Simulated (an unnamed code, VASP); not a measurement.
LiB3Pt: VASP beside the unnamed code

```
Li B Pt
1.0
     3.67130    0.00000    0.00000
     0.00000    3.67130    0.00000
     0.00000    0.00000    3.67130
Li B Pt
1 3 1
Direct
  0.00000 0.00000 0.00000
  0.50000 0.00000 0.00000
  0.00000 0.50000 0.00000
  0.00000 0.00000 0.50000
  0.50000 0.50000 0.50000
```

Alike in both runs: task relaxation of cell and atoms; functional PBE; k mesh 10 × 10 × 10; occupations gaussian, width 0.1 eV; no spin polarisation.

|  | VASP | unnamed code |
| --- | --- | --- |
| version | VASP 6.6.1 | unnamed code |
| potentials or method | VASP PAW PBE potentials, release 64 (Li_sv, B, Pt) | scalar-relativistic, plane waves, PAW |
| plane-wave cutoff (eV) | 600 | 420 |
| valence electrons in the cell | 22 | 30 |

The unnamed code gave:

* gap on the k mesh at the Fermi level, each at its own relaxed structure (eV): none
* relaxed volume (Å³/atom): 9.90
* relaxed length of the cell vector where the two differ most in proportion (Å): 3.672

Q: Which values does VASP return?

A: gap on the k mesh at the Fermi level, each at its own relaxed structure (eV): none; relaxed volume (Å³/atom): 9.90; relaxed length of the cell vector where the two differ most in proportion (Å): 3.671.

A gap of «none» marks a metal or a gap that the smearing closes. VASP's potentials hold 22 valence electrons a cell and the unnamed code's 30, so a difference there can come from the potentials and not from the codes.

Spin-orbit coupling is off throughout. Noted on VASP's run: the cutoff is under 1.25 times that of the potentials, so the pressure is a little rough; the relaxation stopped at its first step, so nothing moved.

Cost of the runs:

|  | VASP | unnamed code |
| --- | --- | --- |
| wall time | not given | 13 s |
| run on | 1 core | 1 thread |
| processor | Intel Xeon Platinum 8259CL (Skylake/Cascade Lake) | Arm Neoverse V1 |
| launch command | `mpirun -np 1 vasp_std > vasp.out` | `dft run input.yaml --threads 1 --pin off --max-ram 2048MiB --backend cpu --events-out ev --progress --plain --runs-dir out` |

Each time is that of a single run on a host shared with other jobs, which can slow it. The unnamed code's time covers its whole relaxation, of 3 steps. The unnamed code was a development build. These times show the scale of the cost.
